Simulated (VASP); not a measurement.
# B3O (P6_3/mcm) in VASP: notebook

The runs below take B3O through relaxation of cell and atoms, single point, with PBE.

All numbers are computed with VASP 6.6.1; they aren't measurements. Logs are shortened: lines on timing, memory, paths and dates and some standing lists are left out, and cuts for length are marked.

## Step 1: The cell of the first run

The structure is hexagonal, space group P6_3/mcm (No. 193). Conventional cell: a = 4.169 Å, b = 4.169 Å, c = 3.767 Å, α = 90.00°, β = 90.00°, γ = 120.00°. Within 2.1 Å of B (site symmetry m2m) lie 2 O at 1.60 Å. Within 2.1 Å of O (site symmetry -3m) lie 6 B at 1.60 Å and 2 O at 1.88 Å.

## Step 2: Relaxation of cell and atoms, PBE

INCAR

```
SYSTEM = B3O
  ALGO = Normal
  EDIFF = 1E-7
  EDIFFG = -0.04
  ENCUT = 600
  GGA = PE
  GGA_COMPAT = .False.
  IBRION = 2
  ISIF = 3
  ISMEAR = 0
  LASPH = .True.
  LCHARG = .False.
  LREAL = .False.
  LWAVE = .False.
  NELM = 120
  NELMIN = 4
  NSW = 90
  PREC = Accurate
  SIGMA = 0.1
```

KPOINTS

```
k-points
0
Gamma
  6 6 4
  0 0 0
```

POSCAR

```
B3O
1.0
    4.1694827182      0.0000000000      0.0000000000
   -2.0847413592      3.6108779546      0.0000000000
    0.0000000000      0.0000000000      3.7666994433
B O
6 2
Direct
    0.3115000000      0.3115000000      0.2500000000
    0.0000000000      0.3115000000      0.7500000000
    0.6885000000      0.0000000000      0.2500000000
    0.6885000000      0.6885000000      0.7500000000
    0.0000000000      0.6885000000      0.2500000000
    0.3115000000      0.0000000000      0.7500000000
    0.0000000000      0.0000000000      0.0000000000
    0.0000000000      0.0000000000      0.5000000000
```

Potentials or basis: VASP PAW PBE potentials, release 64 (B, O).

The run is started by

```bash
cat potpaw_PBE.64/B/POTCAR potpaw_PBE.64/O/POTCAR > POTCAR
mpirun -np 1 vasp_std > vasp.out
```

OUTCAR:

```text
SYSTEM = B3O
   EDIFF = 1E-7
   EDIFFG = -0.04
   ENCUT = 600
   GGA = PE
   IBRION = 2
   ISIF = 3
   ISMEAR = 0
   LASPH = .True.
   LREAL = .False.
   NELM = 120
   NELMIN = 4
   NSW = 90
   PREC = Accurate

 ion  position               nearest neighbor table
   1  0.312  0.312  0.250-   7 1.60   8 1.60
   2  0.000  0.312  0.750-   7 1.60   8 1.60
   3  0.688  0.000  0.250-   7 1.60   8 1.60
   4  0.688  0.688  0.750-   7 1.60   8 1.60
   5  0.000  0.688  0.250-   7 1.60   8 1.60
   6  0.312  0.000  0.750-   7 1.60   8 1.60
   7  0.000  0.000  0.000-   1 1.60   4 1.60   3 1.60   6 1.60   5 1.60   2 1.60   8 1.88   8 1.88

   8  0.000  0.000  0.500-   1 1.60   4 1.60   3 1.60   6 1.60   5 1.60   2 1.60   7 1.88   7 1.88

  LATTYP: Found a hexagonal cell.
 ALAT       =     4.1694827182
 C/A-ratio  =     0.9033973032

  Lattice vectors:

 A1 = (   4.1694827182,   0.0000000000,   0.0000000000)
 A2 = (  -2.0847413592,   3.6108779546,   0.0000000000)
 A3 = (   0.0000000000,   0.0000000000,   3.7666994433)

Analysis of symmetry for initial positions (statically):
=====================================================================
 Subroutine PRICEL returns:
 Original cell was already a primitive cell.

 Routine SETGRP: Setting up the symmetry group for a
 hexagonal supercell.

 Subroutine GETGRP returns: Found 24 space group operations
 (whereof 12 operations were pure point group operations)
 out of a pool of 24 trial point group operations.

The static configuration has the point symmetry D_3d.
 The point group associated with its full space group is D_6h.

Analysis of symmetry for dynamics (positions and initial velocities):
=====================================================================
 Subroutine PRICEL returns:
 Original cell was already a primitive cell.

 Routine SETGRP: Setting up the symmetry group for a
 hexagonal supercell.

 Subroutine GETGRP returns: Found 24 space group operations
 (whereof 12 operations were pure point group operations)
 out of a pool of 24 trial point group operations.

The dynamic configuration has the point symmetry D_3d.
 The point group associated with its full space group is D_6h.

 Subroutine INISYM returns: Found 24 space group operations
 (whereof 12 operations are pure point group operations),
 and found     1 'primitive' translations

----------------------------------------------------------------------------------------

                                     Primitive cell

  volume of cell :      56.7095

  direct lattice vectors                    reciprocal lattice vectors
     4.169482718  0.000000000  0.000000000     0.239837905  0.138470479  0.000000000
    -2.084741359  3.610877955  0.000000000     0.000000000  0.276940958  0.000000000
     0.000000000  0.000000000  3.766699443     0.000000000  0.000000000  0.265484415

  length of vectors
     4.169482718  4.169482718  3.766699443     0.276940958  0.276940958  0.265484415

  position of ions in fractional coordinates (direct lattice)
     0.311500000  0.311500000  0.250000000
     0.000000000  0.311500000  0.750000000
     0.688500000  0.000000000  0.250000000
     0.688500000  0.688500000  0.750000000
     0.000000000  0.688500000  0.250000000
     0.311500000  0.000000000  0.750000000
     0.000000000  0.000000000  0.000000000
     0.000000000  0.000000000  0.500000000

  ion indices of the primitive-cell ions
   primitive index   ion index
                 1           1
                 2           2
                 3           3
                 4           4
                 5           5
                 6           6
                 7           7
                 8           8

----------------------------------------------------------------------------------------

 KPOINTS: k-points

Automatic generation of k-mesh.
 Grid dimensions read from file:
 generate k-points for:    6    6    4

 Generating k-lattice:

  Cartesian coordinates                     Fractional coordinates (reciprocal lattice)
[... 46 lines left out ...]
   EFERMI_NEDOS =   21; number of points for ismear=-14 and -15
   IALGO  =     38    algorithm
   IMIX   =      4    mixing-type and parameters
     AMIX     =   0.40;   BMIX     =  1.00
     AMIX_MAG =   1.60;   BMIX_MAG =  1.00
  volume/ion in A,a.u.               =       7.09        47.84
  Fermi-wavevector in a.u.,A,eV,Ry     =   1.324026  2.502047 23.851632  1.753046
  Thomas-Fermi vector in A             =   2.453591
   LORBIT       =      0    0 simple, 1 ext, 2 COOP (PROOUT), +10 PAW based schemes
   GGA     = PE    functional components
   LHFCALC =     F    Hartree Fock is set to
   AEXX    =    0.0000 exact exchange contribution
   IVDW    =     0    specifies the selected vdW correction
   LEPSILON=     F    determine dielectric tensor
   LRPA    =     F    only Hartree local field effects (RPA)
 conjugate gradient relaxation of ions
 non-spin polarized calculation
 Gauss-broadening in eV      SIGMA  =   0.10
  energy-cutoff  :      600.00
  volume of cell :       56.71
 maximum number of plane-waves:      1910
 NGX is ok and might be reduce to    36

--------------------------------------- Ionic step        1  -------------------------------------------

 number of electron      30.0000004 magnetization

 Free energy of the ion-electron system (eV)
  ---------------------------------------------------
  ext. energy  EPLUGINS =         0.00000000
  ---------------------------------------------------
  free energy    TOTEN  =       -29.50335896 eV

  energy without entropy =      -29.48382684  energy(sigma->0) =      -29.49359290

------------------------ aborting loop because EDIFF is reached ----------------------------------------

  FORCE on cell =-STRESS in cart. coord.  units (eV):
  Direction    XX          YY          ZZ          XY          YZ          ZX
  --------------------------------------------------------------------------------------
  -------------------------------------------------------------------------------------
  Total        8.9800609      8.9800609     32.5512576     -0.0000000      0.0000000      0.0000000
  in kB      253.7078527    253.7078527    919.6496274     -0.0000000      0.0000000      0.0000000
  external PRESSURE =     475.6884443 kB  Pullay stress =       0.0000000 kB
[... 107 lines left out ...]
  FREE ENERGIE OF THE ION-ELECTRON SYSTEM (eV)
  ---------------------------------------------------
  free  energy   TOTEN  =       -36.0844006348 eV

  energy  without entropy=      -36.0607674355  energy(sigma->0) =      -36.07258404

 E-fermi :  10.4646     XC(G=0): -13.0628

 val. band max:       10.4136495081   @ k =   0.1667   0.0000   0.2500
 cond. band min:      10.4955708711   @ k =   0.3333   0.3333   0.0000
 fundamental gap:      0.0819213630
 Fermi energy:        10.4646462243

 k-point     1 :       0.0000    0.0000    0.0000
  band No.  band energies     occupation
      1     -14.2752      2.00000
      2     -11.7795      2.00000
      3      -4.8246      2.00000
      4      -1.9271      2.00000
      5       0.0637      2.00000
      6       0.0637      2.00000
[... 472 lines left out ...]
     19      14.2424      0.00000
     20      14.2424      0.00000

[... ionic steps 4 to 25 ...]

--------------------------------------- Ionic step       26  -------------------------------------------

 number of electron      29.9999978 magnetization

------------------------ aborting loop because EDIFF is reached ----------------------------------------
[... 79 lines left out ...]
--------------------------------------- Ionic step       28  -------------------------------------------

 number of electron      29.9999981 magnetization

 Free energy of the ion-electron system (eV)
  ---------------------------------------------------
  ext. energy  EPLUGINS =         0.00000000
  ---------------------------------------------------
  free energy    TOTEN  =       -43.07880529 eV

  energy without entropy =      -43.06727327  energy(sigma->0) =      -43.07303928

 E-fermi :   8.3546     XC(G=0): -12.0101

 val. band max:        8.3079790458   @ k =   0.3333   0.1667   0.2500
 cond. band min:       8.4201468916   @ k =   0.3333   0.3333   0.0000
 fundamental gap:      0.1121678458
 Fermi energy:         8.3546311142

 k-point     1 :       0.0000    0.0000    0.0000
  band No.  band energies     occupation
      1     -14.1651      2.00000
      2     -13.0525      2.00000
      3      -9.0636      2.00000
      4      -5.2012      2.00000
      5      -1.6753      2.00000
      6       1.8860      2.00000
[... 507 lines left out ...]
  FREE ENERGIE OF THE ION-ELECTRON SYSTEM (eV)
  ---------------------------------------------------
  free  energy   TOTEN  =       -43.0788052908 eV

  energy  without entropy=      -43.0672732673  energy(sigma->0) =      -43.07303928

 reached required accuracy - stopping structural energy minimisation
```

Run time: 6.9 min. Hardware: 1 thread of Intel Xeon 8481C, shared host; peak memory 0.2 GiB.

What came out:

- Free energy: -43.0788 eV
- Relaxed volume: 6.83 Å³/atom
- Relaxed cell: a = 3.097 Å, b = 3.097 Å, c = 6.581 Å, α = 90.00°, β = 90.00°, γ = 120.00°
- Space group after relaxing (to 0.1 Å): P6_3/mcm (No. 193)
- Energy gained by relaxing: 1696.9 meV/atom
- Ionic steps: 28
- Pressure after relaxing: 0.0 GPa
- Band gap on the k mesh: zero (bands 15 and 16 overlap by 5.19 eV)

Step by step:
```
step  energy change (eV)  largest force (eV/Å)  pressure (GPa)  volume (Å³)
   1              0.0000                6.6643           47.57        56.71
   2             -6.0947                0.2903          -29.55        75.39
   3             -6.5810                0.6609          -22.27        70.29
   4             -8.8350                0.0073          -14.96        61.67
   5             -9.4772                0.4771           -1.46        56.75
   6             -8.8696                0.9971           56.70        47.18
   7             -9.6176                0.5986            8.22        54.33
   8             -9.6226                0.6570           11.90        53.52
   9            -10.6845                0.3400            7.80        54.93
  10            -12.4454                1.1899            4.32        56.62
  11            -12.4962                0.9546            4.72        56.61
  12            -12.5011                1.0704            4.37        56.62
  13            -12.8042                0.3937          -14.66        59.78
  14            -12.8073                0.4016          -13.38        59.53
  15            -13.0984                0.4004          -10.65        58.16
  16            -13.3136                0.0019           -5.24        56.75
  17            -13.0408                2.0045           14.95        53.97
  18            -13.3544                0.0685           -2.85        56.27
  19            -13.3601                0.6225            3.93        55.19
  20            -13.3779                0.2262           -0.14        55.80
  21            -13.5104                0.6291            3.59        54.74
  22            -13.5144                0.5416            2.97        54.89
  23            -13.5617                0.0997           -3.29        55.62
  24            -13.5618                0.1140           -3.04        55.59
  25            -13.5730                0.0682           -0.88        54.99
  26            -13.5750                0.0347            0.69        54.58
  27            -13.5750                0.0386            0.50        54.62
  28            -13.5754                0.0005           -0.02        54.67
```

Final structure:
```
CELL_PARAMETERS angstrom
3.09715 0.00000 0.00000
-1.54858 2.68221 0.00000
0.00000 0.00000 6.58055
ATOMIC_POSITIONS crystal
B 0.33442 0.33442 0.25000
B 0.00000 0.33442 0.75000
B 0.66558 0.00000 0.25000
B 0.66558 0.66558 0.75000
B 0.00000 0.66558 0.25000
B 0.33442 0.00000 0.75000
O 0.00000 0.00000 0.00000
O 0.00000 0.00000 0.50000
```

Caveat: the k points lie up to 0.39 Å⁻¹ apart in the final cell, too coarse for converged energies and pressures of a metal; a cell axis changed by over 15 % at a fixed basis, so the end point is rough.

## Step 3: Single point, PBE

INCAR

```
SYSTEM = B3O
PREC = Accurate
ENCUT = 600
EDIFF = 1E-6
ISMEAR = 0
SIGMA = 0.1
LREAL = .FALSE.
LASPH = .TRUE.
NELM = 120
ALGO = Normal
ISIF = 2
LWAVE = .FALSE.
LCHARG = .FALSE.
GGA = PE
NBANDS = 25
GGA_COMPAT = .FALSE.
```

KPOINTS

```
Automatic mesh
0
G
  6 6 6
  0 0 0
```

POSCAR is that of step 2.

Potentials or basis: VASP PAW PBE potentials, release 64 (B, O).

The run is started by

```bash
cat potpaw_PBE.64/B/POTCAR potpaw_PBE.64/O/POTCAR > POTCAR
mpirun -np 1 vasp_std > vasp.out
```

Run time: 70 s. Hardware: 1 thread of Intel Xeon (Emerald Rapids), shared host; peak memory 0.19 GiB.

The run converged. Its results:

```
Free energy            : -29.5009 eV
Pressure               : 48.1 GPa
Largest force          : 6.628 eV/Å
Band gap on the k mesh : zero (bands 15 and 16 overlap by 2.95 eV)
```

Forces on the atoms (eV/Å):
```
B    3.314  5.740  0.000
B   -3.314  5.740  0.000
B   -6.628  0.000  0.000
B   -3.314 -5.740  0.000
B    3.314 -5.740  0.000
B    6.628  0.000  0.000
O    0.000  0.000  0.000
O    0.000  0.000  0.000
```

Stress tensor (GPa, compression positive):
```
24.21  0.00  0.00
 0.00 24.21  0.00
 0.00  0.00 96.01
```

Levels at points of the mesh, in eV from the Fermi level:
```
           k point  band 12  band 13  band 14  band 15  band 16  band 17  band 18  band 19
(0.00, 0.00, 0.00)    -3.85    -3.06    -2.45    -0.11    -0.11     1.54     1.54     2.51
(0.50, 0.00, 0.00)    -3.02    -2.19    -0.86    -0.56    -0.54    -0.49     1.11     2.54
(0.00, 0.00, 0.50)    -3.28    -3.28    -3.28    -1.53    -1.53     3.03     3.03     3.03
(0.50, 0.00, 0.50)    -5.60    -1.33    -1.33    -0.11    -0.11     1.30     1.30     4.21
```

Caveat: the stress differs along the axes, from 24 to 96 GPa; forces of over 1 eV/Å act on the atoms, so gaps and moduli don't describe the material at rest.

## Step 4: Single point, PBE

This run uses another cell than the first one, of 7.30 Å³/atom.

INCAR

```
SYSTEM = B3O
PREC = Accurate
ENCUT = 600
EDIFF = 1E-6
ISMEAR = 0
SIGMA = 0.1
LREAL = .False.
LASPH = .True.
NELM = 120
ALGO = Normal
ISIF = 2
LWAVE = .False.
LCHARG = .False.
GGA = PE
NBANDS = 25
GGA_COMPAT = .False.
```

KPOINTS

```
Automatic mesh
0
Gamma
  6 6 4
  0 0 0
```

POSCAR

```
B3O
1.0
    3.0652468354      0.0000000000      0.0000000000
   -1.5326234178      2.6545816283      0.0000000000
    0.0000000000      0.0000000000      7.1796963587
B O
6 2
Direct
    0.3346374224      0.3346374224      0.2500000000
    0.0000000000      0.3346374224      0.7500000000
    0.6653625776      0.0000000000      0.2500000000
    0.6653625776      0.6653625776      0.7500000000
    0.0000000000      0.6653625776      0.2500000000
    0.3346374224      0.0000000000      0.7500000000
    0.0000000000      0.0000000000      0.0000000000
    0.0000000000      0.0000000000      0.5000000000
```

The run is started by

```bash
cat potpaw_PBE.64/B/POTCAR potpaw_PBE.64/O/POTCAR > POTCAR
mpirun -np 1 vasp_std > vasp.out
```

Wall time 38 s (1 thread of Intel Xeon 8481C, shared host); peak memory 0.18 GiB.

Results (log left out):

```yaml
Free_energy: -45.4894 eV
Pressure: -0.2 GPa
Band_gap_on_the_k_mesh: zero (bands 15 and 16 overlap by 4.72 eV)
```

Stress tensor (GPa, compression positive):
```
-0.41  0.00  0.00
 0.00 -0.41  0.00
 0.00  0.00  0.13
```

Levels at points of the mesh, in eV from the Fermi level:
```csv
k point,band 12,band 13,band 14,band 15,band 16,band 17,band 18,band 19
"(0.00, 0.00, 0.00)",-3.61,-3.52,-3.46,-3.10,-3.10,-1.68,-1.68,0.16
"(0.50, 0.00, 0.00)",-3.80,-3.72,-1.54,-1.29,0.26,0.34,2.54,2.55
"(0.00, 0.00, 0.50)",-3.57,-3.32,-3.32,-2.21,-2.21,-2.21,-2.21,0.44
"(0.50, 0.00, 0.50)",-4.61,-3.69,-3.69,0.91,0.91,1.14,1.14,2.55
```

Caveat: the k points lie up to 0.39 Å⁻¹ apart, too coarse for converged energies and pressures of a metal.

## Step 5: Single point, PBE

This run uses another cell than the first one, of 7.31 Å³/atom.

INCAR

```
PREC = Accurate ; ENCUT = 600
EDIFF = 1E-6 ; ISMEAR = 0
SIGMA = 0.1 ; LREAL = F
LASPH = T ; NELM = 120
ALGO = Normal ; ISIF = 2
LWAVE = F ; LCHARG = F
GGA = PE ; NBANDS = 25
GGA_COMPAT = F
```

KPOINTS

```
regular mesh
0
Gamma
  12 12 6
```

POSCAR

```
B3O
1.0
    3.0657219565      0.0000000000      0.0000000000
   -1.5328609782      2.6549930952      0.0000000000
    0.0000000000      0.0000000000      7.1813132593
B O
6 2
Direct
    0.3346337097      0.3346337097      0.2500000000
    0.0000000000      0.3346337097      0.7500000000
    0.6653662903      0.0000000000      0.2500000000
    0.6653662903      0.6653662903      0.7500000000
    0.0000000000      0.6653662903      0.2500000000
    0.3346337097      0.0000000000      0.7500000000
    0.0000000000      0.0000000000      0.0000000000
    0.0000000000      0.0000000000      0.5000000000
```

The run is started by

```bash
cat potpaw_PBE.64/B/POTCAR potpaw_PBE.64/O/POTCAR > POTCAR
mpirun -np 1 vasp_std > vasp.out
```

It took 91 s on 1 thread of Intel Xeon (Emerald Rapids), shared host; peak memory 0.24 GiB.

The run converged. Its results:

```
Free energy            : -45.5067 eV
Pressure               : -0.3 GPa
Band gap on the k mesh : zero (bands 15 and 16 overlap by 4.74 eV)
```

Stress tensor (GPa, compression positive):
```
-0.30  0.00  0.00
 0.00 -0.30  0.00
 0.00  0.00 -0.16
```

Levels at points of the mesh, in eV from the Fermi level:
| k point | band 13 | band 14 | band 15 | band 16 | band 17 | band 18 |
| --- | --- | --- | --- | --- | --- | --- |
| (0.00, 0.00, 0.00) | -3.49 | -3.43 | -3.11 | -3.11 | -1.67 | -1.67 |
| (0.50, 0.00, 0.00) | -3.73 | -1.53 | -1.29 | 0.28 | 0.35 | 2.55 |
| (0.00, 0.00, 0.50) | -3.29 | -3.29 | -2.20 | -2.20 | -2.20 | -2.20 |
| (0.50, 0.00, 0.50) | -3.69 | -3.69 | 0.92 | 0.92 | 1.16 | 1.16 |

## Step 6: The runs side by side

```tsv
task	cell	k mesh	gap on the mesh (eV)	pressure (GPa)
relaxation of cell and atoms	relaxed from a = 4.169, b = 4.169, c = 3.767 Å, angles 90.0, 90.0, 120.0°, 8 atoms, atomic positions A	6 × 6 × 4	none	0.0
single point	a = 4.169, b = 4.169, c = 3.767 Å, angles 90.0, 90.0, 120.0°, 8 atoms, atomic positions A	6 × 6 × 6	none	48.1
single point	a = 3.065, b = 3.065, c = 7.180 Å, angles 90.0, 90.0, 120.0°, 8 atoms, atomic positions B	6 × 6 × 4	none	-0.2
single point	a = 3.066, b = 3.066, c = 7.181 Å, angles 90.0, 90.0, 120.0°, 8 atoms, atomic positions B	12 × 12 × 6	none	-0.3
```

Alike in all rows: level PBE; potentials or basis VASP PAW PBE potentials, release 64 (B, O); no spin polarisation; cutoff (eV) 600; smearing gaussian 0.1 eV.

Caveats: some runs use coarse meshes; a cell axis changed by over 15 % at a fixed basis, so the end point is rough (at least some runs); the stress differs along the axes, from 24 to 96 GPa (at least some runs); forces of over 1 eV/Å act on the atoms, so gaps and moduli don't describe the material at rest (at least some runs).

Absolute energies hang on the potentials; compare differences alone.

The gap in the log of VASP goes by the Fermi energy; the results here count the filled bands.